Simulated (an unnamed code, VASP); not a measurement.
# One calculation of Ir, two programs

```
CELL_PARAMETERS angstrom
2.64132 0.00000 0.00000
-1.32066 2.28745 0.00000
0.00000 0.00000 4.28380
ATOMIC_POSITIONS crystal
Ir 0.66667 0.33333 0.75000
Ir 0.33333 0.66667 0.25000
```

Change from the starting cell: strain -0.040 along x and y, -0.040 along z, atoms carried along.

Alike in both runs: task single point; functional PBEsol; k mesh 18 × 18 × 12; occupations gaussian, width 0.15 eV; no spin polarisation.

|  | VASP | unnamed code |
| --- | --- | --- |
| version | VASP 6.6.1 | unnamed code |
| potentials or method | VASP PAW PBE potentials, release 64 (Ir) | scalar-relativistic, plane waves, PAW |
| plane-wave cutoff (eV) | 520 | 420 |
| valence electrons in the cell | 18 | 34 |

VASP gave:

```
gap on the k mesh at the Fermi level (eV)                     : none
pressure (GPa)                                                : 43.1
traceless stress, the component that is largest in VASP (GPa) : 0.78
```

Q: What did the unnamed code give for the same quantities?

A: gap on the k mesh at the Fermi level (eV): none; pressure (GPa): 41.2; traceless stress, the component that is largest in VASP (GPa): 0.72.

VASP's potentials were made for PBE, not for PBEsol. A gap of «none» marks a metal or a gap that the smearing closes. Both programs put the cell under a high pressure, so it lies far from rest at this level. VASP's potentials hold 18 valence electrons a cell and the unnamed code's 34, so a difference there can come from the potentials and not from the codes.

Spin-orbit coupling is off throughout.

Time and hardware:

|  | VASP | unnamed code |
| --- | --- | --- |
| wall time | not given | 6.7 s |
| run on | 1 core | 1 thread |
| processor | AMD EPYC 7R13 (Zen 3) | Arm Neoverse V1 |
| launch command | `mpirun -np 1 vasp_std > vasp.out` | `dft run input.yaml --threads 1 --pin off --max-ram 2560MiB --backend cpu --events-out ev --progress --plain --runs-dir out` |

Each time is that of a single run on a host shared with other jobs, which can slow it. A time includes anything else that the run computed. The unnamed code was a development build.
